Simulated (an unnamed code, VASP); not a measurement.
**K2S in VASP and in the unnamed code**

The input INCAR:

```
SYSTEM = K2S
ALGO = Normal ; EDIFF = 1E-6
ENCUT = 500 ; GGA = PE
GGA_COMPAT = .False. ; ISIF = 2
ISMEAR = -1 ; LASPH = .True.
LCHARG = .False. ; LREAL = .False.
LWAVE = .False. ; NBANDS = 19
NELM = 120 ; PREC = Accurate
SIGMA = 0.05
```

KPOINTS

```
k-points
0
Gamma
  6 6 6
  0 0 0
```

Contents of POSCAR:

```
K2S
1.0
    0.0000000000      3.7314894447      3.7314894447
    3.7314894447      0.0000000000      3.7314894447
    3.7314894447      3.7314894447      0.0000000000
K S
2 1
Direct
    0.2500000000      0.2500000000      0.2500000000
    0.7500000000      0.7500000000      0.7500000000
    0.0000000000      0.0000000000      0.0000000000
```

Contents of input.yaml:

```yaml
crystal:
  lattice:
    - [0.0, 3.7314894447, 3.7314894447]
    - [3.7314894447, 0.0, 3.7314894447]
    - [3.7314894447, 3.7314894447, 0.0]
  atoms:
    - { symbol: K, position: [0.25, 0.25, 0.25] }
    - { symbol: K, position: [0.75, 0.75, 0.75] }
    - { symbol: S, position: [0.0, 0.0, 0.0] }
hamiltonian:
  xc: pbe
  pseudopotentials: { kind: paw }
kpoints:
  mp_grid: { grid: [6, 6, 6] }
scf:
  occupations: { method: fermi_dirac, width: 0.05 }
output:
  forces: true
  stress: true
  eigenvalues: true
```

Alike in both runs: task single point; functional PBE; k mesh 6 × 6 × 6; occupations fermi-dirac, width 0.05 eV; no spin polarisation.

```csv
,VASP,unnamed code
version,VASP 6.6.1,unnamed code
potentials or method,"VASP PAW PBE potentials, release 64 (K_sv, S)",unnamed-code PAW
plane-wave cutoff (eV),500,420
valence electrons in the cell,24,24
```

The unnamed code gave:

| Item | Value |
| --- | --- |
| gap on the k mesh at the Fermi level (eV) | 2.32 |
| least direct gap on the mesh (eV) | 2.50 |
| pressure (GPa) | 0.0 |

Task: Estimate VASP's values.

Result: gap on the k mesh at the Fermi level (eV): 2.32; least direct gap on the mesh (eV): 2.49; pressure (GPa): 0.0.

The functional is the same, so the differences come from potentials, cutoffs and numerics.

Run times:

- unnamed code: 1.1 s of wall time on 1 thread of an Intel Xeon at 2.3 GHz, started by `dft run input.yaml --threads 1 --pin off --max-ram 3584MiB --backend cpu --events-out ev --progress --plain --runs-dir out`.

Each run was timed once on a host shared with other jobs, which can slow it. A time includes anything else that the run computed. The unnamed code was a development build.
